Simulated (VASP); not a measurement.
# BPWS2 (an interface model) in VASP: single point with PBEsol+D4

Aim: the single point of BPWS2 (an interface model) with PBEsol+D4.

Program: VASP 6.6.1. These are calculated values, not measurements. Logs are shortened: lines on timing, memory, paths and dates and some standing lists are left out, and cuts for length are marked.

### Step 1. The cell of the first run

The cell holds layers of an interface, 5 atoms: a = 3.131 Å, b = 3.131 Å, c = 21.340 Å, α = 90.00°, β = 90.00°, γ = 120.00°.

### Step 2. Single point, PBEsol+D4

File INCAR:

```
SYSTEM = BPWS2
  PREC = Accurate
  ENCUT = 420
  EDIFF = 1E-6
  ISMEAR = 0
  SIGMA = 0.04
  LREAL = .FALSE.
  LASPH = .TRUE.
  NELM = 120
  ALGO = Normal
  ISIF = 2
  LWAVE = .FALSE.
  LCHARG = .FALSE.
  LDIPOL = .TRUE.
  IDIPOL = 3
  DIPOL = 0.5 0.5 0.514
  GGA = PS
  IVDW = 13
  NBANDS = 25
  GGA_COMPAT = .FALSE.
  NELMDL = -8
```

File KPOINTS:

```
Automatic mesh
0
G
  12 12 1
  0 0 0
```

File POSCAR:

```
BPWS2
1.0
    3.1307378297      0.0000000000      0.0000000000
   -1.5653689148      2.7112984931      0.0000000000
    0.0000000000      0.0000000000     21.3400000000
S W B P
2 1 1 1
Direct
    0.6666666667      0.3333333333      0.3529415028
    0.6666666667      0.3333333333      0.5001401707
    0.3333333333      0.6666666667      0.4265452176
    0.3333333333      0.6666666667      0.6469836905
    0.0000000000      0.0000000000      0.6455543669
```

Potentials or basis: VASP PAW PBE potentials, release 64 (S, W_sv, B, P).

Run with:

```bash
$ cat potpaw_PBE.64/S/POTCAR potpaw_PBE.64/W_sv/POTCAR potpaw_PBE.64/B/POTCAR potpaw_PBE.64/P/POTCAR > POTCAR
$ mpirun -np 1 vasp_std > vasp.out
```

OUTCAR:

```text
SYSTEM = BPWS2
   PREC = Accurate
   ENCUT = 420
   EDIFF = 1E-6
   ISMEAR = 0
   LREAL = .FALSE.
   LASPH = .TRUE.
   NELM = 120
   ISIF = 2
   GGA = PS
   IVDW = 13
   NELMDL = -8

 ion  position               nearest neighbor table
   1  0.667  0.333  0.353-   3 2.39   3 2.39   3 2.39
   2  0.667  0.333  0.500-   3 2.39   3 2.39   3 2.39
   3  0.333  0.667  0.427-   2 2.39   2 2.39   2 2.39   1 2.39   1 2.39   1 2.39
   4  0.333  0.667  0.647-   5 1.81   5 1.81   5 1.81
   5  0.000  0.000  0.646-   4 1.81   4 1.81   4 1.81

  LATTYP: Found a hexagonal cell.
 ALAT       =     3.1307378297
 C/A-ratio  =     6.8162845824

  Lattice vectors:

 A1 = (   3.1307378297,   0.0000000000,   0.0000000000)
 A2 = (  -1.5653689148,   2.7112984931,   0.0000000000)
 A3 = (   0.0000000000,   0.0000000000,  21.3400000000)

Analysis of symmetry for initial positions (statically):
=====================================================================
 Subroutine PRICEL returns:
 Original cell was already a primitive cell.

 Routine SETGRP: Setting up the symmetry group for a
 hexagonal supercell.

 Subroutine GETGRP returns: Found  6 space group operations
 (whereof  6 operations were pure point group operations)
 out of a pool of 24 trial point group operations.

The static configuration has the point symmetry C_3v.

Analysis of symmetry for dynamics (positions and initial velocities):
=====================================================================
 Subroutine PRICEL returns:
 Original cell was already a primitive cell.

 Routine SETGRP: Setting up the symmetry group for a
 hexagonal supercell.

 Subroutine GETGRP returns: Found  6 space group operations
 (whereof  6 operations were pure point group operations)
 out of a pool of 24 trial point group operations.

The dynamic configuration has the point symmetry C_3v.

 Subroutine INISYM returns: Found  6 space group operations
 (whereof  6 operations are pure point group operations),
 and found     1 'primitive' translations

----------------------------------------------------------------------------------------

                                     Primitive cell

  volume of cell :     181.1417

  direct lattice vectors                    reciprocal lattice vectors
     3.130737830  0.000000000  0.000000000     0.319413523  0.184413484  0.000000000
    -1.565368915  2.711298493  0.000000000     0.000000000  0.368826967  0.000000000
     0.000000000  0.000000000 21.340000000     0.000000000  0.000000000  0.046860356

  length of vectors
     3.130737830  3.130737830 21.340000000     0.368826967  0.368826967  0.046860356

  position of ions in fractional coordinates (direct lattice)
     0.666666667  0.333333333  0.352941503
     0.666666667  0.333333333  0.500140171
     0.333333333  0.666666667  0.426545218
     0.333333333  0.666666667  0.646983691
     0.000000000  0.000000000  0.645554367

  ion indices of the primitive-cell ions
   primitive index   ion index
                 1           1
                 2           2
                 3           3
                 4           4
                 5           5

----------------------------------------------------------------------------------------

 KPOINTS: Automatic mesh

Automatic generation of k-mesh.
 Grid dimensions read from file:
 generate k-points for:   12   12    1

 Generating k-lattice:

  Cartesian coordinates                     Fractional coordinates (reciprocal lattice)
     0.026617794  0.015367790  0.000000000     0.083333333  0.000000000  0.000000000
     0.000000000  0.030735581  0.000000000     0.000000000  0.083333333  0.000000000
     0.000000000  0.000000000  0.046860356     0.000000000  0.000000000  1.000000000

  Length of vectors
     0.030735581  0.030735581  0.046860356

  Shift w.r.t. Gamma in fractional coordinates (k-lattice)
     0.000000000  0.000000000  0.000000000

 Subroutine IBZKPT returns following result:
 ===========================================

 Found     19 irreducible k-points:

 Following reciprocal coordinates:
            Coordinates               Weight
  0.000000  0.000000  0.000000      1.000000
  0.083333  0.000000  0.000000      6.000000
  0.166667  0.000000  0.000000      6.000000
  0.250000  0.000000  0.000000      6.000000
  0.333333  0.000000  0.000000      6.000000
  0.416667  0.000000  0.000000      6.000000
[... 11 lines left out ...]
  0.333333  0.250000  0.000000     12.000000
  0.333333  0.333333  0.000000      2.000000
   k-points           NKPTS =     19   k-points in BZ     NKDIM =     19   number of bands    NBANDS=     25
   number of dos      NEDOS =    301   number of ions     NIONS =      5
   total plane-waves  NPLWV =  82944
   dimension x,y,z NGX =    24 NGY =   24 NGZ =  144
   dimension x,y,z NGXF=    48 NGYF=   48 NGZF=  288
   ions per type =               2   1   1   1
   NGX,Y,Z   is equivalent  to a cutoff of  12.74, 12.74, 11.22 a.u.
   NGXF,Y,Z  is equivalent  to a cutoff of  25.49, 25.49, 22.44 a.u.
 SYSTEM =  BPWS2
   PREC   = accura    normal or accurate (medium, high low for compatibility)
   ISTART =      0    job   : 0-new  1-cont  2-samecut
   ICHARG =      2    charge: 1-file 2-atom 10-const
   ISPIN  =      1    spin polarized calculation?
   LNONCOLLINEAR =      F non collinear calculations
   LSORBIT =      F    spin-orbit coupling
   LASPH  =      T    aspherical Exc in radial PAW
   ENCUT  =  420.0 eV  30.87 Ry    5.56 a.u.   5.23  5.23 35.66*2*pi/ulx,y,z
   NELM   =    120;   NELMIN=  2; NELMDL= -8     # of ELM steps
   EDIFF  = 0.1E-05   stopping-criterion for ELM
   LREAL  =      F    real-space projection
   EDIFFG = 0.1E-04   stopping-criterion for IOM
   NSW    =      0    number of steps for IOM
   IBRION =     -1    ionic relax: 0-MD 1-quasi-New 2-CG
   NFREE  =      0    steps in history (QN), initial steepest desc. (CG)
   ISIF   =      2    stress and relaxation
   ISYM   =      2    0-nonsym 1-usesym 2-fastsym
   POTIM  = 0.5000    time-step for ionic-motion
   TEBEG  =    0.0;   TEEND  =   0.0 temperature during run
   PSTRESS=    0.0 pullay stress
   NELECT =      34.0000    total number of electrons
   NUPDOWN=      -1.0000    fix difference up-down
   EMIN   =  10.00;   EMAX   =-10.00  energy-range for DOS
   EFERMI =   0.00;   METHOD = LEGACY
   ISMEAR =     0;   SIGMA  =   0.04  broadening in eV -4-tet -1-fermi 0-gaus
   EFERMI_NEDOS =   21; number of points for ismear=-14 and -15
   IALGO  =     38    algorithm
   IMIX   =      4    mixing-type and parameters
     AMIX     =   0.40;   BMIX     =  1.00
     AMIX_MAG =   1.60;   BMIX_MAG =  1.00
  volume/ion in A,a.u.               =      36.23       244.48
  Fermi-wavevector in a.u.,A,eV,Ry     =   0.937335  1.771307 11.954045  0.878598
  Thomas-Fermi vector in A             =   2.064436
   LORBIT       =      0    0 simple, 1 ext, 2 COOP (PROOUT), +10 PAW based schemes
   GGA     = PS    functional components
   LHFCALC =     F    Hartree Fock is set to
   AEXX    =    0.0000 exact exchange contribution
   IVDW    =    13    specifies the selected vdW correction
   LEPSILON=     F    determine dielectric tensor
   LRPA    =     F    only Hartree local field effects (RPA)
 non-spin polarized calculation
 Gauss-broadening in eV      SIGMA  =   0.04
  energy-cutoff  :      420.00
  volume of cell :      181.14
 maximum number of plane-waves:      3568
 NGX is ok and might be reduce to    24
   NGX = 11   NGY = 11   NGZ = 71

 dipolmoment           0.000000      0.000000      0.000909 electrons x Angstroem

 number of electron      33.9999997 magnetization

 dipolmoment           0.000000      0.000000     -0.010499 electrons x Angstroem

 Free energy of the ion-electron system (eV)
  ---------------------------------------------------
  ext. energy  EPLUGINS =         0.00000000
  ---------------------------------------------------
  free energy    TOTEN  =       -37.93057999 eV

  energy without entropy =      -37.93057999  energy(sigma->0) =      -37.93057999

 E-fermi :   0.3489     XC(G=0):  -5.2432

 val. band max:       -0.0009119197   @ k =   0.3333   0.3333   0.0000
 cond. band min:       0.7299469178   @ k =   0.3333   0.3333   0.0000
 fundamental gap:      0.7308588375
 Fermi energy:         0.3488977934

 k-point     1 :       0.0000    0.0000    0.0000
  band No.  band energies     occupation
      1     -74.2639      2.00000
      2     -38.5548      2.00000
      3     -38.3438      2.00000
      4     -38.3438      2.00000
      5     -15.3613      2.00000
      6     -14.1609      2.00000
[... 17 lines left out ...]
     24       4.8431      0.00000
     25       4.8864      0.00000

 k-point     2 :       0.0833    0.0000    0.0000
  band No.  band energies     occupation
      1     -74.2624      2.00000
      2     -38.5499      2.00000
      3     -38.3714      2.00000
      4     -38.3502      2.00000
      5     -15.2380      2.00000
      6     -14.0539      2.00000
[... 17 lines left out ...]
     24       5.0946      0.00000
     25       5.3037      0.00000

 k-point     3 :       0.1667    0.0000    0.0000
  band No.  band energies     occupation
      1     -74.2585      2.00000
      2     -38.5362      2.00000
      3     -38.4460      2.00000
      4     -38.3675      2.00000
      5     -14.8861      2.00000
      6     -13.7483      2.00000
[... 412 lines left out ...]
 k-point    18 :       0.3333    0.2500    0.0000
  band No.  band energies     occupation
      1     -74.2404      2.00000
      2     -38.6738      2.00000
      3     -38.5542      2.00000
      4     -38.4729      2.00000
      5     -12.7806      2.00000
      6     -12.6810      2.00000
[... 17 lines left out ...]
     24       6.7216      0.00000
     25       6.8823      0.00000

 k-point    19 :       0.3333    0.3333    0.0000
  band No.  band energies     occupation
      1     -74.2397      2.00000
      2     -38.6419      2.00000
      3     -38.6029      2.00000
      4     -38.4704      2.00000
      5     -12.6819      2.00000
      6     -12.6246      2.00000
[... 17 lines left out ...]
     24       6.6840      0.00000
     25       6.6854      0.00000

------------------------ aborting loop because EDIFF is reached ----------------------------------------

 vacuum level on the upper side and lower side of the slab       (xc-potential included)        -0.130         0.038

  DFT-D4 for vdW energy calculation

  Edisp (eV):   -0.88700

  FORCE on cell =-STRESS in cart. coord.  units (eV):
  Direction    XX          YY          ZZ          XY          YZ          ZX
  --------------------------------------------------------------------------------------
  -------------------------------------------------------------------------------------
  Total       2.13436     2.13436     0.02688     0.00000    -0.00000     0.00000
  in kB      18.87820    18.87820     0.23776     0.00000    -0.00000     0.00000
  external pressure =       12.66 kB  Pullay stress =        0.00 kB

 VOLUME and BASIS-vectors are now :
 -----------------------------------------------------------------------------
  energy-cutoff  :      420.00
  volume of cell :      181.14
      direct lattice vectors                 reciprocal lattice vectors
     3.130737830  0.000000000  0.000000000     0.319413523  0.184413484  0.000000000
    -1.565368915  2.711298493  0.000000000     0.000000000  0.368826967  0.000000000
     0.000000000  0.000000000 21.340000000     0.000000000  0.000000000  0.046860356

 POSITION                                       TOTAL-FORCE (eV/Angst)
 -----------------------------------------------------------------------------------
      1.56537      0.90377      7.53177        -0.000000      0.000000     -0.014335
      1.56537      0.90377     10.67299        -0.000000     -0.000000      0.012943
     -0.00000      1.80753      9.10247         0.000000     -0.000000     -0.002357
     -0.00000      1.80753     13.80663         0.000000     -0.000000     -0.001580
      0.00000      0.00000     13.77613        -0.000000      0.000000      0.005328
 -----------------------------------------------------------------------------------
    total drift:                                0.000000      0.000000      0.000106

  FREE ENERGIE OF THE ION-ELECTRON SYSTEM (eV)
  ---------------------------------------------------
  free  energy   TOTEN  =       -38.8175819093 eV

  energy  without entropy=      -38.8175819093  energy(sigma->0) =      -38.81758191

 vacuum level on the upper side and lower side of the slab         5.069         5.286
```

Run time: 2.3 min. Hardware: 1 thread of Intel Xeon 8481C, shared host; peak memory 0.31 GiB.

Results:

```yaml
Free_energy: -38.8176 eV
Largest_force: 0.014 eV/Å
Band_gap_on_the_k_mesh: 0.73 eV
Dispersion_energy_per_atom: -0.177 eV
```

Forces on the atoms (eV/Å):
```
S    0.000  0.000 -0.014
S    0.000  0.000  0.013
W    0.000  0.000 -0.002
B    0.000  0.000 -0.002
P    0.000  0.000  0.005
```

Levels at points of the mesh, in eV from the valence-band top:
```tsv
k point	band 14	band 15	band 16	band 17	band 18	band 19	band 20	band 21
(0.00, 0.00, 0.00)	-1.92	-1.59	-1.59	-0.47	2.63	2.63	2.79	2.79
(0.50, 0.00, 0.00)	-2.75	-1.55	-1.47	-1.15	1.44	2.70	2.98	3.13
```

Caveat: the PAW data sets were made with another functional, which shifts forces and pressure a little; spin-orbit coupling is left out, which moves the levels of the heavy elements.
